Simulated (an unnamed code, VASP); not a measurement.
**One calculation of MnS, two programs**

INCAR

```
SYSTEM = MnS
PREC = Accurate
ENCUT = 520
EDIFF = 1E-7
ISMEAR = 0
SIGMA = 0.05
LREAL = .FALSE.
LASPH = .TRUE.
NELM = 150
ALGO = Normal
ISIF = 2
LWAVE = .FALSE.
LCHARG = .TRUE.
ISPIN = 2
MAGMOM = 5 -5 0 0
LORBIT = 11
LMAXMIX = 4
LDAU = .TRUE.
LDAUTYPE = 2
LDAUL = 2 -1
LDAUU = 3.9 0
LDAUJ = 0 0
LDAUPRINT = 1
GGA = PE
LELF = .TRUE.
LVHAR = .TRUE.
NBANDS = 31
```

KPOINTS

```
Automatic mesh
0
G
  6 6 4
  0 0 0
```

Contents of POSCAR:

```
MnS
1.0
    0.0000000000      2.6543123046     -2.6543123046
    0.0000000000      2.6543123046      2.6543123046
    5.3086246092      0.0000000000      0.0000000000
Mn S
2 2
Direct
    0.0000000000      0.0000000000      0.0000000000
    0.5000000000      0.5000000000      0.5000000000
    0.0000000000      1.0000000000      0.5000000000
    0.5000000000      1.5000000000      1.0000000000
```

Input for the unnamed code:

```yaml
crystal:
  lattice:
    - [0.0, 2.6543123046, -2.6543123046]
    - [0.0, 2.6543123046, 2.6543123046]
    - [5.3086246092, 0.0, 0.0]
  atoms:
    - { symbol: Mn, position: [0.0, 0.0, 0.0], spin: 5.0 }
    - { symbol: S, position: [0.0, 1.0, 0.5] }
    - { symbol: Mn, position: [0.5, 0.5, 0.5], spin: -5.0 }
    - { symbol: S, position: [0.5, 1.5, 1.0] }
basis:
  ecutwfc: 420
  ecutrho_ratio: 4
kpoints:
  mp_grid: { grid: [6, 6, 4] }
hamiltonian:
  xc: pbe
  hubbard: { sites: [{ species: Mn, l: d, u_eff: 3.9 }] }
scf:
  occupations: { method: gaussian, width: 0.05 }
  lower_state_search: "off"
output:
  forces: true
  stress: true
  eigenvalues: true
  populations: true
  hubbard: { sites: [{ species: Mn, l: d }] }
magnetization:
  spin_polarized: true
checkpoint:
  read: start.run
  write: ck
  compress: false
  write_wavefunctions: false
  write_every: 100000
```

Alike in both runs: task single point; functional PBE; k mesh 6 × 6 × 4; occupations gaussian, width 0.05 eV; collinear spin; Hubbard terms Mn d U = 3.9 eV.

```csv
,VASP,unnamed code
version,VASP 6.6.1,unnamed code
potentials or method,"VASP PAW PBE potentials, release 64 (Mn_pv, S)","scalar-relativistic, plane waves, PAW"
plane-wave cutoff (eV),520,420
valence electrons in the cell,38,42
```

```csv
,VASP,unnamed code,unnamed code less VASP
gap on the k mesh at the Fermi level (eV),1.04,0.89,-0.150
least direct gap on the mesh (eV),2.51,2.41,-0.100
pressure (GPa),-1.1,-0.5,+0.60
net moment per atom (μB),0.00,0.00,0.000
size of the moment on the site where the two differ most (μB),4.59,4.53,-0.063
```

Site moments also hang on the region over which each program counts them. The programs project onto different local orbitals, so the same U acts differently, and such runs can settle in different states. VASP's potentials hold 38 valence electrons a cell and the unnamed code's 42, so a difference there can come from the potentials and not from the codes. The unnamed code's warnings: stability check not made.

Cost of the runs:

- unnamed code: 3.7 s of wall time on 2 threads of an Arm Neoverse V2, started by `dft run input.yaml --threads 2 --pin off --max-ram 5120MiB --backend cpu --events-out ev --progress --plain --runs-dir out`.

Each time is that of a single run on a shared host, so it is rough. A time includes anything else that the run computed. The unnamed code was a development build.
